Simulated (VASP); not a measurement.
A run of VASP 6.6.1 is set up as follows.

File POSCAR:

```
Rb
1.0
   -2.9018470000      2.8693060000      2.7765070000
    2.9545430000     -2.8932210000      2.8593930000
    2.9098850000      2.9012590000     -2.8023810000
Rb
1
Direct
   -0.0056280000      0.0025700000     -0.0038240000
```

INCAR.step1

```
ALGO = Normal
EDIFF = 1E-4
ENCUT = 520
GGA = PE
ISMEAR = 0
LASPH = T
LCHARG = F
LREAL = F
LWAVE = T
NBANDS = 10
NELM = 100
PREC = Accurate
SIGMA = 0.1
```

Contents of INCAR.step2:

```
ALGO = Normal
EDIFF = 1E-6
ENCUT = 520
ISIF = 2
ISMEAR = 0
ISTART = 1
LASPH = T
LCHARG = F
LMIXTAU = T
LREAL = F
LWAVE = F
METAGGA = R2SCAN
NBANDS = 10
NELM = 100
PREC = Accurate
SIGMA = 0.1
```

The input KPOINTS:

```
k-points
0
Gamma
  5 5 5
```

Potentials or basis: VASP PAW PBE potentials, release 64 (Rb_sv).

Launch:

```console
$ cat potpaw_PBE.64/Rb_sv/POTCAR > POTCAR
$ cp INCAR.step1 INCAR
$ mpirun -np 1 vasp_std > vasp.out
$ cp INCAR.step2 INCAR
$ mpirun -np 1 vasp_std > vasp.out
```

(1) Predict the pressure.

(2) Predict the band gap on the k mesh.

Results:

(1) 0.0 GPa.

(2) zero (an odd number of electrons rules out a gap without spin polarisation).

Caveat: the PAW data sets were made with another functional, which shifts forces and pressure a little.

Run time: the r2SCAN single point behind this took 2.4 min (wall time) on one MPI rank of Intel Xeon Platinum 8559C (Emerald Rapids). The host was shared, so the time is rough.
